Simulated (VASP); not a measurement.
# AgH8O4F in VASP: further runs

AgH8O4F is run at these levels: PBE+D3(BJ); tasks: single point, molecular dynamics.

All numbers are computed with VASP 6.6.1; they aren't measurements. Logs are shortened: lines on timing, memory, paths and dates and some standing lists are left out, and cuts for length are marked.

### 1 The cell of the first run

The cell holds a disordered packing, 14 atoms: a = 5.474 Å, b = 5.474 Å, c = 5.474 Å, α = 90.00°, β = 90.00°, γ = 90.00°.

### 2 Single point, PBE+D3(BJ)

The input, INCAR:

```
SYSTEM = AgH8O4F
ALGO     = Normal         ! electronic algorithm
EDIFF    = 1E-6           ! SCF threshold, eV
ENCUT    = 520            ! plane-wave cutoff, eV
GGA      = PE             ! functional
GGA_COMPAT= .False.      
ISIF     = 2              ! what is computed and relaxed
ISMEAR   = -1             ! smearing method
IVDW     = 12             ! dispersion correction
LASPH    = .True.         ! aspherical terms in the spheres
LCHARG   = .True.         ! write CHGCAR
LELF     = .True.         ! ELF
LREAL    = .False.        ! projectors in reciprocal space
LVHAR    = .True.       
LWAVE    = .False.        ! write WAVECAR
NBANDS   = 38             ! bands
NELM     = 120            ! most SCF steps
PREC     = Accurate       ! precision mode
SIGMA    = 0.02           ! smearing width, eV
```

The input, KPOINTS:

```
k-points
0
Gamma
  1 1 1
  0 0 0
```

The input, POSCAR:

```
AgH8O4F
1.0
    5.4737040000      0.0000000000      0.0000000000
    0.0000000000      5.4737040000      0.0000000000
    0.0000000000      0.0000000000      5.4737040000
O H Ag F
4 8 1 1
Direct
    0.0912910161      0.0511901995      0.1299851070
    0.2079944403      0.4809357612      0.6421611399
    0.7380011780      0.3335766786      0.5577575989
    0.4911299551     -0.0071249742      0.8742526085
   -0.0193287763     -0.0726199298      0.2019108085
    0.0574382539      0.1193707223     -0.0358989087
    0.0954563857      0.6154150827      0.5461566793
    0.1956262158      0.5689565968      0.7956221235
    0.7942702053      0.4995155018      0.4779030799
    0.5660700688      0.3824466942      0.5850151926
    0.6297015695      0.0394796650      0.7862683112
    0.3958197228      0.1300033761      0.8704708914
    0.6304323361      1.0786845617      0.2513654374
    0.8976006010      0.7171743302      0.4061052625
```

Potentials or basis: VASP PAW PBE potentials, release 64 (O, H, Ag, F).

The run is started by

```
> cat potpaw_PBE.64/O/POTCAR potpaw_PBE.64/H/POTCAR potpaw_PBE.64/Ag/POTCAR potpaw_PBE.64/F/POTCAR > POTCAR
> mpirun -np 1 vasp_gam > vasp.out
```

OUTCAR:

```text
SYSTEM = AgH8O4F
   EDIFF = 1E-6
   ENCUT = 520
   GGA = PE
   ISIF = 2
   ISMEAR = -1
   IVDW = 12
   LASPH = .True.
   LREAL = .False.
   NELM = 120
   PREC = Accurate
 IVDW          = 12

 ion  position               nearest neighbor table
   1  0.091  0.051  0.130-   5 0.99   6 1.00  13 2.61
   2  0.208  0.481  0.642-   8 0.97   7 1.09
   3  0.738  0.334  0.558-  10 0.99   9 1.05  13 2.26
   4  0.491  0.993  0.874-  12 0.91  11 0.93  13 2.25
   5  0.981  0.927  0.202-   1 0.99  13 2.11
   6  0.057  0.119  0.964-   1 1.00
   7  0.095  0.615  0.546-   2 1.09
   8  0.196  0.569  0.796-   2 0.97
   9  0.794  0.500  0.478-   3 1.05  14 1.38
  10  0.566  0.382  0.585-   3 0.99
  11  0.630  0.039  0.786-   4 0.93
  12  0.396  0.130  0.870-   4 0.91
  13  0.630  0.079  0.251-   5 2.11   4 2.25   3 2.26  14 2.60   1 2.61
  14  0.898  0.717  0.406-   9 1.38  13 2.60

  LATTYP: Found a simple cubic cell.
 ALAT       =     5.4737040000

  Lattice vectors:

 A1 = (   5.4737040000,   0.0000000000,   0.0000000000)
 A2 = (   0.0000000000,   5.4737040000,   0.0000000000)
 A3 = (   0.0000000000,   0.0000000000,   5.4737040000)

Analysis of symmetry for initial positions (statically):
=====================================================================
 Subroutine PRICEL returns:
 Original cell was already a primitive cell.

 Routine SETGRP: Setting up the symmetry group for a
 simple cubic supercell.

 Subroutine GETGRP returns: Found  1 space group operations
 (whereof  1 operations were pure point group operations)
 out of a pool of 48 trial point group operations.

The static configuration has the point symmetry C_1 .

Analysis of symmetry for dynamics (positions and initial velocities):
=====================================================================
 Subroutine PRICEL returns:
 Original cell was already a primitive cell.

 Routine SETGRP: Setting up the symmetry group for a
 simple cubic supercell.

 Subroutine GETGRP returns: Found  1 space group operations
 (whereof  1 operations were pure point group operations)
 out of a pool of 48 trial point group operations.

The dynamic configuration has the point symmetry C_1 .

 Subroutine INISYM returns: Found  1 space group operations
 (whereof  1 operations are pure point group operations),
 and found     1 'primitive' translations

----------------------------------------------------------------------------------------

                                     Primitive cell

  volume of cell :     164.0000

  direct lattice vectors                    reciprocal lattice vectors
     5.473704000  0.000000000  0.000000000     0.182691647  0.000000000  0.000000000
     0.000000000  5.473704000  0.000000000     0.000000000  0.182691647  0.000000000
     0.000000000  0.000000000  5.473704000     0.000000000  0.000000000  0.182691647

  length of vectors
     5.473704000  5.473704000  5.473704000     0.182691647  0.182691647  0.182691647

  position of ions in fractional coordinates (direct lattice)
     0.091291016  0.051190199  0.129985107
     0.207994440  0.480935761  0.642161140
     0.738001178  0.333576679  0.557757599
     0.491129955  0.992875026  0.874252609
     0.980671224  0.927380070  0.201910809
     0.057438254  0.119370722  0.964101091
     0.095456386  0.615415083  0.546156679
     0.195626216  0.568956597  0.795622124
     0.794270205  0.499515502  0.477903080
     0.566070069  0.382446694  0.585015193
     0.629701569  0.039479665  0.786268311
     0.395819723  0.130003376  0.870470891
     0.630432336  0.078684562  0.251365437
     0.897600601  0.717174330  0.406105262

  ion indices of the primitive-cell ions
   primitive index   ion index
                 1           1
                 2           2
                 3           3
                 4           4
                 5           5
                 6           6
                 7           7
                 8           8
                 9           9
                10          10
                11          11
                12          12
                13          13
                14          14

----------------------------------------------------------------------------------------

 KPOINTS: k-points

Automatic generation of k-mesh.
 Grid dimensions read from file:
 generate k-points for:    1    1    1

 Generating k-lattice:

  Cartesian coordinates                     Fractional coordinates (reciprocal lattice)
     0.182691647  0.000000000  0.000000000     1.000000000  0.000000000  0.000000000
     0.000000000  0.182691647  0.000000000     0.000000000  1.000000000  0.000000000
     0.000000000  0.000000000  0.182691647     0.000000000  0.000000000  1.000000000

  Length of vectors
     0.182691647  0.182691647  0.182691647

  Shift w.r.t. Gamma in fractional coordinates (k-lattice)
     0.000000000  0.000000000  0.000000000

 Subroutine IBZKPT returns following result:
 ===========================================

 Found      1 irreducible k-points:

 Following reciprocal coordinates:
            Coordinates               Weight
  0.000000  0.000000  0.000000      1.000000
   k-points           NKPTS =      1   k-points in BZ     NKDIM =      1   number of bands    NBANDS=     38
   number of dos      NEDOS =    301   number of ions     NIONS =     14
   total plane-waves  NPLWV =  74088
   dimension x,y,z NGX =    42 NGY =   42 NGZ =   42
   dimension x,y,z NGXF=    84 NGYF=   84 NGZF=   84
   ions per type =               4   8   1   1
   NGX,Y,Z   is equivalent  to a cutoff of  12.76, 12.76, 12.76 a.u.
   NGXF,Y,Z  is equivalent  to a cutoff of  25.51, 25.51, 25.51 a.u.
 SYSTEM =  AgH8O4F
   PREC   = accura    normal or accurate (medium, high low for compatibility)
   ISTART =      0    job   : 0-new  1-cont  2-samecut
   ICHARG =      2    charge: 1-file 2-atom 10-const
   ISPIN  =      1    spin polarized calculation?
   LNONCOLLINEAR =      F non collinear calculations
   LSORBIT =      F    spin-orbit coupling
   LASPH  =      T    aspherical Exc in radial PAW
   ENCUT  =  520.0 eV  38.22 Ry    6.18 a.u.  10.18 10.18 10.18*2*pi/ulx,y,z
   NELM   =    120;   NELMIN=  2; NELMDL= -5     # of ELM steps
   EDIFF  = 0.1E-05   stopping-criterion for ELM
   LREAL  =      F    real-space projection
[... 7 lines left out ...]
   TEBEG  =    0.0;   TEEND  =   0.0 temperature during run
   PSTRESS=    0.0 pullay stress
   NELECT =      50.0000    total number of electrons
   NUPDOWN=      -1.0000    fix difference up-down
   EMIN   =  10.00;   EMAX   =-10.00  energy-range for DOS
   EFERMI =   0.00;   METHOD = LEGACY
   ISMEAR =    -1;   SIGMA  =   0.02  broadening in eV -4-tet -1-fermi 0-gaus
   EFERMI_NEDOS =   21; number of points for ismear=-14 and -15
   IALGO  =     38    algorithm
   IMIX   =      4    mixing-type and parameters
     AMIX     =   0.40;   BMIX     =  1.00
     AMIX_MAG =   1.60;   BMIX_MAG =  1.00
  volume/ion in A,a.u.               =      11.71        79.05
  Fermi-wavevector in a.u.,A,eV,Ry     =   1.101836  2.082168 16.518044  1.214042
  Thomas-Fermi vector in A             =   2.238269
   LORBIT       =      0    0 simple, 1 ext, 2 COOP (PROOUT), +10 PAW based schemes
   GGA     = PE    functional components
   LHFCALC =     F    Hartree Fock is set to
   AEXX    =    0.0000 exact exchange contribution
   IVDW    =    12    specifies the selected vdW correction
   LEPSILON=     F    determine dielectric tensor
   LRPA    =     F    only Hartree local field effects (RPA)
 non-spin polarized calculation
  energy-cutoff  :      520.00
  volume of cell :      164.00
 maximum number of plane-waves:      2193
 NGX is ok and might be reduce to    42

 number of electron      50.0000001 magnetization

 Free energy of the ion-electron system (eV)
  ---------------------------------------------------
  ext. energy  EPLUGINS =         0.00000000
  ---------------------------------------------------
  free energy    TOTEN  =       -63.14751845 eV

  energy without entropy =      -63.14751845  energy(sigma->0) =      -63.14751845

 E-fermi :  -1.6852     XC(G=0):  -7.1368

 val. band max:       -2.2293438201   @ k =   0.0000   0.0000   0.0000
 cond. band min:       0.6306297143   @ k =   0.0000   0.0000   0.0000
 fundamental gap:      2.8599735345
 Fermi energy:        -1.6851741463

 k-point     1 :       0.0000    0.0000    0.0000
  band No.  band energies     occupation
      1     -23.6625      2.00000
      2     -23.2969      2.00000
      3     -21.0943      2.00000
      4     -20.9756      2.00000
      5     -20.1581      2.00000
      6     -10.8822      2.00000
[... 29 lines left out ...]
     36       9.2498      0.00000
     37       9.4653      0.00000
 [bands above 37 left out]

------------------------ aborting loop because EDIFF is reached ----------------------------------------

 Edisp (eV)   -0.68810

 E8    (eV) :    -0.1814

  FORCE on cell =-STRESS in cart. coord.  units (eV):
  Direction    XX          YY          ZZ          XY          YZ          ZX
  --------------------------------------------------------------------------------------
  -------------------------------------------------------------------------------------
  Total       5.07294     0.09225     1.06602     0.29949     1.19207    -2.31916
  in kB      49.55946     0.90123    10.41430     2.92581    11.64573   -22.65671
  external pressure =       20.29 kB  Pullay stress =        0.00 kB

 VOLUME and BASIS-vectors are now :
 -----------------------------------------------------------------------------
  energy-cutoff  :      520.00
  volume of cell :      164.00
      direct lattice vectors                 reciprocal lattice vectors
     5.473704000  0.000000000  0.000000000     0.182691647  0.000000000  0.000000000
     0.000000000  5.473704000  0.000000000     0.000000000  0.182691647  0.000000000
     0.000000000  0.000000000  5.473704000     0.000000000  0.000000000  0.182691647

 POSITION                                       TOTAL-FORCE (eV/Angst)
 -----------------------------------------------------------------------------------
      0.49970      0.28020      0.71150         0.824414      1.367663     -0.476117
      1.13850      2.63250      3.51500        -0.561810      2.002473     -0.230710
      4.03960      1.82590      3.05300        -1.682519      0.074433     -0.416291
      2.68830      5.43470      4.78540         0.974267     -3.186720      1.304320
      5.36790      5.07620      1.10520         0.207484     -0.402964     -0.418656
      0.31440      0.65340      5.27720        -0.564381     -0.879589      1.137348
      0.52250      3.36860      2.98950         1.243206     -1.900356      0.237641
      1.07080      3.11430      4.35500         0.489722     -0.192148      0.573937
      4.34760      2.73420      2.61590         0.310057     -0.832443      0.183161
      3.09850      2.09340      3.20220        -0.092414     -0.036121      0.238622
      3.44680      0.21610      4.30380         2.008645      0.454956     -1.546546
      2.16660      0.71160      4.76470        -2.390448      2.821793     -0.275404
      3.45080      0.43070      1.37590        -0.735672      0.121289      0.025403
      4.91320      3.92560      2.22290        -0.030550      0.587732     -0.336707
 -----------------------------------------------------------------------------------
    total drift:                               -0.001315     -0.000062      0.000317

  FREE ENERGIE OF THE ION-ELECTRON SYSTEM (eV)
  ---------------------------------------------------
  free  energy   TOTEN  =       -63.8356160315 eV

  energy  without entropy=      -63.8356160315  energy(sigma->0) =      -63.83561603
```

Run time: 20 s. Hardware: 1 thread of Intel Xeon (Emerald Rapids), shared host; peak memory 0.25 GiB.

Results:

- Free energy: -63.8356 eV
- Pressure: 2.0 GPa
- Largest force: 3.708 eV/Å
- Dispersion energy per atom: -0.049 eV

Forces on the atoms (eV/Å):
```
O    0.824  1.368 -0.476
O   -0.562  2.002 -0.231
O   -1.683  0.074 -0.416
O    0.974 -3.187  1.304
H    0.207 -0.403 -0.419
H   -0.564 -0.880  1.137
H    1.243 -1.900  0.238
H    0.490 -0.192  0.574
H    0.310 -0.832  0.183
H   -0.092 -0.036  0.239
H    2.009  0.455 -1.547
H   -2.390  2.822 -0.275
Ag  -0.736  0.121  0.025
F   -0.031  0.588 -0.337
```

Stress tensor (GPa, compression positive):
```
 4.96  0.29 -2.27
 0.29  0.09  1.16
-2.27  1.16  1.04
```

Levels at points of the mesh, in eV from the Fermi level:
```tsv
k point	band 21	band 22	band 23	band 24	band 25	band 26	band 27	band 28	band 29	band 30
(0.00, 0.00, 0.00)	-1.67	-1.47	-1.30	-0.76	-0.54	2.32	6.01	6.78	7.22	7.83
```

Caveat: the k points lie up to 1.15 Å⁻¹ apart, too coarse for converged energies, forces and pressures; the atoms stand as in a frame of molecular dynamics.

(Continued in part 2 of 2.)
